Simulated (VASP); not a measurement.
# HfO2 (Fm-3m) in VASP: vibrations by perturbation theory with PBE

Aim: the vibrations by perturbation theory of HfO2 with PBE.

Everything below comes from runs of VASP 6.6.1. Logs are shortened: lines on timing, memory, paths and dates and some standing lists are left out, and cuts for length are marked.

**1. The cell of the first run**

It takes space group Fm-3m (No. 225, cubic). The conventional cell has a = 5.070 Å, b = 5.070 Å, c = 5.070 Å, α = 90.00°, β = 90.00°, γ = 90.00°. Hf (site symmetry m-3m) has 8 O at 2.20 Å within 2.9 Å. O (site symmetry -43m) has 4 Hf at 2.20 Å and 6 O at 2.54 Å within 2.9 Å.

**2. Vibrations by perturbation theory, PBE**

File INCAR:

```
SYSTEM = HfO2
ALGO = Normal
EDIFF = 1E-8
ENCUT = 600
GGA = PE
GGA_COMPAT = .FALSE.
IBRION = 8
ISIF = 2
ISMEAR = 0
LASPH = .TRUE.
LCHARG = .FALSE.
LREAL = .FALSE.
LWAVE = .FALSE.
NELM = 120
NSW = 1
PREC = Accurate
SIGMA = 0.01
```

File KPOINTS:

```
k-points
0
G
  3 3 3
  0 0 0
```

File POSCAR:

```
HfO2
1.0
    0.0000000000      2.5350000000      2.5350000000
    2.5350000000      0.0000000000      2.5350000000
    2.5350000000      2.5350000000      0.0000000000
Hf O
1 2
Direct
    0.0000000000      0.0000000000      0.0000000000
    0.2500000000      0.2500000000      0.2500000000
    0.7500000000      0.7500000000      0.7500000000
```

Potentials or basis: VASP PAW PBE potentials, release 64 (Hf_pv, O).

Started as:

```
$ cat potpaw_PBE.64/Hf_pv/POTCAR potpaw_PBE.64/O/POTCAR > POTCAR
$ mpirun -np 1 vasp_std > vasp.out
```

OUTCAR:

```text
SYSTEM = HfO2
   EDIFF = 1E-8
   ENCUT = 600
   GGA = PE
   IBRION = 8
   ISIF = 2
   ISMEAR = 0
   LASPH = .TRUE.
   LREAL = .FALSE.
   NELM = 120
   NSW = 1
   PREC = Accurate

 ion  position               nearest neighbor table
   1  0.000  0.000  0.000-   3 2.20   3 2.20   3 2.20   2 2.20   3 2.20   2 2.20   2 2.20   2 2.20

   2  0.250  0.250  0.250-   1 2.20   1 2.20   1 2.20   1 2.20
   3  0.750  0.750  0.750-   1 2.20   1 2.20   1 2.20   1 2.20

  LATTYP: Found a face centered cubic cell.
 ALAT       =     5.0700000000

  Lattice vectors:

 A1 = (   0.0000000000,   2.5350000000,   2.5350000000)
 A2 = (   2.5350000000,   0.0000000000,   2.5350000000)
 A3 = (   2.5350000000,   2.5350000000,   0.0000000000)

Analysis of symmetry for initial positions (statically):
=====================================================================
 Subroutine PRICEL returns:
 Original cell was already a primitive cell.

 Routine SETGRP: Setting up the symmetry group for a
 face centered cubic supercell.

 Subroutine GETGRP returns: Found 48 space group operations
 (whereof 48 operations were pure point group operations)
 out of a pool of 48 trial point group operations.

The static configuration has the point symmetry O_h .

Analysis of symmetry for dynamics (positions and initial velocities):
=====================================================================
 Subroutine PRICEL returns:
 Original cell was already a primitive cell.

 Routine SETGRP: Setting up the symmetry group for a
 face centered cubic supercell.

 Subroutine GETGRP returns: Found 48 space group operations
 (whereof 48 operations were pure point group operations)
 out of a pool of 48 trial point group operations.

The dynamic configuration has the point symmetry O_h .

 Subroutine INISYM returns: Found 48 space group operations
 (whereof 48 operations are pure point group operations),
 and found     1 'primitive' translations

----------------------------------------------------------------------------------------

                                     Primitive cell

  volume of cell :      32.5810

  direct lattice vectors                    reciprocal lattice vectors
     0.000000000  2.535000000  2.535000000    -0.197238659  0.197238659  0.197238659
     2.535000000  0.000000000  2.535000000     0.197238659 -0.197238659  0.197238659
     2.535000000  2.535000000  0.000000000     0.197238659  0.197238659 -0.197238659

  length of vectors
     3.585031381  3.585031381  3.585031381     0.341627378  0.341627378  0.341627378

  position of ions in fractional coordinates (direct lattice)
     0.000000000  0.000000000  0.000000000
     0.250000000  0.250000000  0.250000000
     0.750000000  0.750000000  0.750000000

  ion indices of the primitive-cell ions
   primitive index   ion index
                 1           1
                 2           2
                 3           3

----------------------------------------------------------------------------------------

 KPOINTS: k-points

Automatic generation of k-mesh.
 Grid dimensions read from file:
[... 84 lines left out ...]

 number of electron      21.9999997 magnetization

 Free energy of the ion-electron system (eV)
  ---------------------------------------------------
  ext. energy  EPLUGINS =         0.00000000
  ---------------------------------------------------
  free energy    TOTEN  =       -30.24402880 eV

  energy without entropy =      -30.24402880  energy(sigma->0) =      -30.24402880

 E-fermi :   3.7442     XC(G=0): -11.8350

 val. band max:        3.6756476833   @ k =   0.0000   0.0000   0.0000
 cond. band min:       8.1603857963   @ k =   0.0000   0.0000   0.0000
 fundamental gap:      4.4847381130
 Fermi energy:         3.7441898499

 k-point     1 :       0.0000    0.0000    0.0000
  band No.  band energies     occupation
      1     -25.4076      2.00000
      2     -25.4076      2.00000
      3     -25.4076      2.00000
      4     -14.4495      2.00000
      5     -11.4167      2.00000
      6      -1.0614      2.00000
      7      -1.0614      2.00000
      8      -1.0614      2.00000
      9       3.6756      2.00000
     10       3.6756      2.00000
     11       3.6756      2.00000
     12       8.1604      0.00000
     13       8.1604      0.00000
     14      10.1228      0.00000
[... 43 lines left out ...]
      4     -12.6793      2.00000
      5     -12.3955      2.00000
      6      -1.1251      2.00000
      7       0.1210      2.00000
      8       1.0541      2.00000
      9       1.5844      2.00000
     10       3.0516      2.00000
     11       3.6387      2.00000
     12       8.6644      0.00000
     13       9.6699      0.00000
     14      11.4390      0.00000
     15      11.7571      0.00000

------------------------ aborting loop because EDIFF is reached ----------------------------------------

  FORCE on cell =-STRESS in cart. coord.  units (eV):
  Direction    XX          YY          ZZ          XY          YZ          ZX
  --------------------------------------------------------------------------------------
  -------------------------------------------------------------------------------------
  Total        0.0203431      0.0203431      0.0203431      0.0000000      0.0000000     -0.0000000
  in kB        1.0003774      1.0003774      1.0003774      0.0000000      0.0000000     -0.0000000
  external PRESSURE =       1.0003774 kB  Pullay stress =       0.0000000 kB

 VOLUME and BASIS-vectors are now :
 -----------------------------------------------------------------------------
  energy-cutoff  :      600.00
  volume of cell :       32.58
      direct lattice vectors                 reciprocal lattice vectors
     0.000000000  2.535000000  2.535000000    -0.197238659  0.197238659  0.197238659
     2.535000000  0.000000000  2.535000000     0.197238659 -0.197238659  0.197238659
     2.535000000  2.535000000  0.000000000     0.197238659  0.197238659 -0.197238659

 POSITION                                       TOTAL-FORCE (eV/Angst)
 -----------------------------------------------------------------------------------
      0.00000      0.00000      0.00000        -0.000000      0.000000     -0.000000
      1.26750      1.26750      1.26750         0.000000      0.000000      0.000000
      3.80250      3.80250      3.80250        -0.000000     -0.000000      0.000000
 -----------------------------------------------------------------------------------
    total drift:                                0.000000     -0.000000      0.000000

  FREE ENERGIE OF THE ION-ELECTRON SYSTEM (eV)
  ---------------------------------------------------
  free  energy   TOTEN  =       -30.2440287986 eV

  energy  without entropy=      -30.2440287986  energy(sigma->0) =      -30.24402880

[... ionic steps 2 to 3 ...]

--------------------------------------- Ionic step        4  -------------------------------------------

------------------------ aborting loop because EDIFF is reached ----------------------------------------

[... ionic steps 5 to 6 ...]

--------------------------------------- Ionic step        7  -------------------------------------------

 Free energy of the ion-electron system (eV)
  ---------------------------------------------------
  ---------------------------------------------------
  free energy    TOTEN  =        -0.36894328 eV

  energy without entropy =       -0.36894328

------------------------ aborting loop because EDIFF is reached ----------------------------------------

 INTERNAL STRAIN TENSOR  FOR ION    2  DIRECTION 1   (eV/Angst):
 -----------------------------------------------------------------------------
    -0.00384  0.00000  0.00000
    -0.00000  0.00112 -6.97401
     0.00000 -6.97401  0.00112

 INTERNAL STRAIN TENSOR FOR ION    3 for displacements in x,y,z  (eV/Angst):
          X           Y           Z          XY          YZ          ZX
  --------------------------------------------------------------------------------
  x     0.00000     0.00000     0.00000     0.00000     6.97401     0.00000
  y     0.00000     0.00000     0.00000     0.00000     0.00000     6.97401
  z     0.00000     0.00000     0.00000     6.97401     0.00000     0.00000

 SECOND DERIVATIVES (NOT SYMMETRIZED)
 ------------------------------------
               1X          1Y          1Z          2X          2Y          2Z          3X          3Y          3Z
  1X    -4.634925    0.000000    0.000000    2.317462    0.000000    0.000000    2.317462    0.000000    0.000000
  1Y     0.000000   -4.634925    0.000000    0.000000    2.317462    0.000000    0.000000    2.317462    0.000000
  1Z     0.000000    0.000000   -4.634925    0.000000    0.000000    2.317462    0.000000    0.000000    2.317462
  2X     2.314826    0.000000    0.000000  -10.643306    0.000000    0.000000    8.328479    0.000000    0.000000
  2Y     0.000000    2.314826    0.000000    0.000000  -10.643306    0.000000    0.000000    8.328479    0.000000
  2Z     0.000000    0.000000    2.314826    0.000000    0.000000  -10.643306    0.000000    0.000000    8.328479
  3X     2.314826    0.000000    0.000000    8.328479    0.000000    0.000000  -10.643306    0.000000    0.000000
  3Y     0.000000    2.314826    0.000000    0.000000    8.328479    0.000000    0.000000  -10.643306    0.000000
  3Z     0.000000    0.000000    2.314826    0.000000    0.000000    8.328479    0.000000    0.000000  -10.643306

 Eigenvectors and eigenvalues of the dynamical matrix
 ----------------------------------------------------

   1 f  =   17.023342 THz   106.960814 2PiTHz  567.837578 cm-1    70.402855 meV
             X         Y         Z           dx          dy          dz
      0.000000  0.000000  0.000000     0.000000    0.000000    0.000000
      1.267500  1.267500  1.267500    -0.707103   -0.002342   -0.000000
      3.802500  3.802500  3.802500     0.707103    0.002342   -0.000000
[... 43 lines left out ...]
   9 f/i=    0.001320 THz     0.008293 2PiTHz    0.044027 cm-1     0.005459 meV
             X         Y         Z           dx          dy          dz
      0.000000  0.000000  0.000000     0.060014    0.889022   -0.232088
      1.267500  1.267500  1.267500     0.017978    0.266326   -0.069527
      3.802500  3.802500  3.802500     0.017978    0.266326   -0.069527

--------------------------------------------------------------------------------------------------------

 ELASTIC MODULI CONTR FROM IONIC RELAXATION (kBar)
 Direction    XX          YY          ZZ          XY          YZ          ZX
 --------------------------------------------------------------------------------
 XX           0.0000      0.0000      0.0000      0.0000      0.0000      0.0000
 YY           0.0000      0.0000      0.0000      0.0000      0.0000      0.0000
 ZZ           0.0000      0.0000      0.0000      0.0000      0.0000      0.0000
 XY           0.0000      0.0000      0.0000   -252.1351      0.0000     -0.0000
 YZ           0.0000      0.0000      0.0000      0.0000   -252.1351      0.0000
 ZX           0.0000      0.0000      0.0000     -0.0000      0.0000   -252.1351
 --------------------------------------------------------------------------------
```

Wall time 97 s (1 thread of Intel Xeon (Emerald Rapids), shared host); peak memory 0.19 GiB.

What came out:

```
Highest phonon frequency at Γ, LO-TO splitting left out : 568 cm⁻¹
```

Phonon frequencies in cm⁻¹ (negative: imaginary):
```
              q point                    frequencies
(0.000, 0.000, 0.000)  0 0 0 215 215 215 568 568 568
```

Caveat: the k points lie up to 0.72 Å⁻¹ apart; spin-orbit coupling is left out, which moves the levels of the heavy elements.
